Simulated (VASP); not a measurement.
A run of VASP 6.6.1:

INCAR

```
SYSTEM = Mn
ALGO = Normal
EDIFF = 1E-6
ENCUT = 500
GGA = PS
GGA_COMPAT = .False.
ISIF = 2
ISMEAR = -1
ISPIN = 2
LASPH = .True.
LCHARG = .True.
LELF = .True.
LMAXMIX = 4
LORBIT = 11
LREAL = .False.
LVHAR = .True.
LWAVE = .False.
MAGMOM = 0.234
NBANDS = 16
NELM = 200
PREC = Accurate
SIGMA = 0.05
```

KPOINTS

```
k-points
0
Gamma
  16 16 16
  0 0 0
```

File POSCAR:

```
Mn
1.0
    2.3396977665      0.0000000000      0.0000000000
    0.0000000000      2.3396977665      0.0000000000
    0.0000000000      0.0000000000      2.3396977665
Mn
1
Direct
    0.0000000000      0.0000000000      0.0000000000
```

Potentials or basis: VASP PAW PBE potentials, release 64 (Mn_pv).

The run is started by

```console
$ cat potpaw_PBE.64/Mn_pv/POTCAR > POTCAR
$ mpirun -np 1 vasp_std > vasp.out
```

Hardware: 1 thread of Intel Xeon 8481C, with other jobs on the host.

Problem. Estimate the wall time of this run.

Solution. Run time: 75 s on 1 thread of Intel Xeon 8481C, on a shared host, peak memory 0.16 GiB. Counts: scf iterations 17, k points 165.
